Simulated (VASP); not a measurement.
A run of VASP 6.6.1:

INCAR

```
ALGO = Normal
EDIFF = 1E-6
EDIFFG = -0.02
ENCUT = 520
GGA = PE
IBRION = 2
ISIF = 2
ISMEAR = -1
KPAR = 4
LASPH = T
LCHARG = F
LREAL = F
LWAVE = F
NELM = 80
NSW = 80
PREC = Accurate
SIGMA = 0.05
```

File KPOINTS:

```
k-points
0
Gamma
  6 6 4
```

File POSCAR:

```
Sr2MgAl3
1.0
    6.3699020700      0.0000000000      0.0000000000
   -3.1849510350      5.5164970122      0.0000000000
    0.0000000000      0.0000000000     10.1400000000
Sr Mg Al
4 2 6
Direct
    0.3333333333      0.6666666667      0.0596200000
    0.6666666667      0.3333333333      0.5596200000
    0.3333333333      0.6666666667      0.4403800000
    0.6666666667      0.3333333333      0.9403800000
    0.0000000000      0.0000000000      0.0000000000
    0.0000000000      0.0000000000      0.5000000000
    0.8336000000      0.6672000000      0.2500000000
    0.1664000000      0.8336000000      0.7500000000
    0.3328000000      0.1664000000      0.2500000000
    0.1664000000      0.3328000000      0.7500000000
    0.8336000000      0.1664000000      0.2500000000
    0.6672000000      0.8336000000      0.7500000000
```

Potentials or basis: VASP PAW PBE potentials, release 64 (Sr_sv, Mg, Al).

Run with:

```sh
$ cat potpaw_PBE.64/Sr_sv/POTCAR potpaw_PBE.64/Mg/POTCAR potpaw_PBE.64/Al/POTCAR > POTCAR
$ mpirun -np 4 vasp_std > vasp.out
```

Hardware: 4 MPI ranks on Intel(R) Xeon(R) Platinum 8259CL CPU @ 2.50GHz (Skylake/Cascade Lake), with other jobs on the host.

Task: How long does it take, and how much memory?

Result: Wall time 7.7 min on 4 MPI ranks on Intel(R) Xeon(R) Platinum 8259CL CPU @ 2.50GHz (Skylake/Cascade Lake), with other jobs on the host, peak memory 0.65 GiB a rank. Counts: scf iterations 51, k points 21, ion steps 7.
